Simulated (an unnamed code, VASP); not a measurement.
**Ca3Ni in VASP and in the unnamed code**

INCAR

```
SYSTEM = Ca3Ni
ALGO = Fast
EDIFF = 1E-6
EDIFFG = -0.04
ENCUT = 600
GGA = PE
IBRION = 2
ISIF = 3
ISMEAR = 0
LASPH = .True.
LCHARG = .False.
LREAL = .False.
LWAVE = .False.
NELM = 60
NSW = 90
PREC = Accurate
SIGMA = 0.1
```

The input KPOINTS:

```
k-points
0
Gamma
  3 3 4
  0 0 0
```

File POSCAR:

```
Ca3Ni
1.0
    6.5062535080      0.0000000000      0.0000000000
   -3.2531267540      5.6345808214      0.0000000000
    0.0000000000      0.0000000000      5.2222723051
Ca Ni
6 2
Direct
    0.8330000000      0.6660000000      0.2500000000
    0.1670000000      0.8330000000      0.7500000000
    0.3340000000      0.1670000000      0.2500000000
    0.1670000000      0.3340000000      0.7500000000
    0.8330000000      0.1670000000      0.2500000000
    0.6660000000      0.8330000000      0.7500000000
    0.3333333333      0.6666666667      0.2500000000
    0.6666666667      0.3333333333      0.7500000000
```

Input for the unnamed code:

```yaml
crystal:
  lattice:
    - [6.506253508, 0.0, 0.0]
    - [-3.253126754, 5.6345808214, 0.0]
    - [0.0, 0.0, 5.2222723051]
  atoms:
    - { symbol: Ca, position: [0.833, 0.666, 0.25] }
    - { symbol: Ca, position: [0.167, 0.833, 0.75] }
    - { symbol: Ca, position: [0.334, 0.167, 0.25] }
    - { symbol: Ca, position: [0.167, 0.334, 0.75] }
    - { symbol: Ca, position: [0.833, 0.167, 0.25] }
    - { symbol: Ca, position: [0.666, 0.833, 0.75] }
    - { symbol: Ni, position: [0.3333333333, 0.6666666667, 0.25] }
    - { symbol: Ni, position: [0.6666666667, 0.3333333333, 0.75] }
basis:
  ecutwfc: 420
kpoints:
  mp_grid: { grid: [3, 3, 4] }
hamiltonian:
  xc: pbe
scf:
  occupations: { method: gaussian, width: 0.1 }
  lower_state_search: "off"
output:
  forces: true
  stress: true
  eigenvalues: true
relax:
  adjacent_minimum: "off"
  f_tol: 0.04
  max_steps: 70
  cell: { stress_tol: 0.4 }
```

Alike in both runs: task relaxation of cell and atoms; functional PBE; k mesh 3 × 3 × 4; occupations gaussian, width 0.1 eV; no spin polarisation.

```csv
,VASP,unnamed code
version,VASP 6.6.1,unnamed code
potentials or method,"VASP PAW PBE potentials, release 64 (Ca_sv, Ni)","scalar-relativistic, plane waves, PAW"
plane-wave cutoff (eV),600,420
valence electrons in the cell,80,96
```

The unnamed code gave:

* gap on the k mesh at the Fermi level, each at its own relaxed structure (eV): none
* relaxed volume (Å³/atom): 28.81
* relaxed length of the cell vector where the two differ most in proportion (Å): 7.150

Problem. What did VASP give for the same quantities?

Solution. gap on the k mesh at the Fermi level, each at its own relaxed structure (eV): none; relaxed volume (Å³/atom): 29.08; relaxed length of the cell vector where the two differ most in proportion (Å): 7.195.

A gap of «none» marks a metal or a gap that the smearing closes. VASP's potentials hold 80 valence electrons a cell and the unnamed code's 96, so a difference there can come from the potentials and not from the codes.

The k mesh is coarse, so the values compare programs but aren't converged. Noted on VASP's run: the volume moved by over 15 %.

Run times:

|  | VASP | unnamed code |
| --- | --- | --- |
| wall time | not given | 89 s |
| run on | 1 core | 1 thread |
| processor | Intel Xeon 6975P-C (Granite Rapids) | Intel Xeon Platinum 8259CL (Skylake/Cascade Lake) |
| launch command | `mpirun -np 1 vasp_std > vasp.out` | `dft run input.yaml --threads 1 --pin off --max-ram 2560MiB --backend cpu --events-out ev --progress --plain --runs-dir out` |

Each time is that of a single run on a host shared with other jobs, which can slow it. The unnamed code's time covers its whole relaxation, of 9 steps. The unnamed code was a development build.
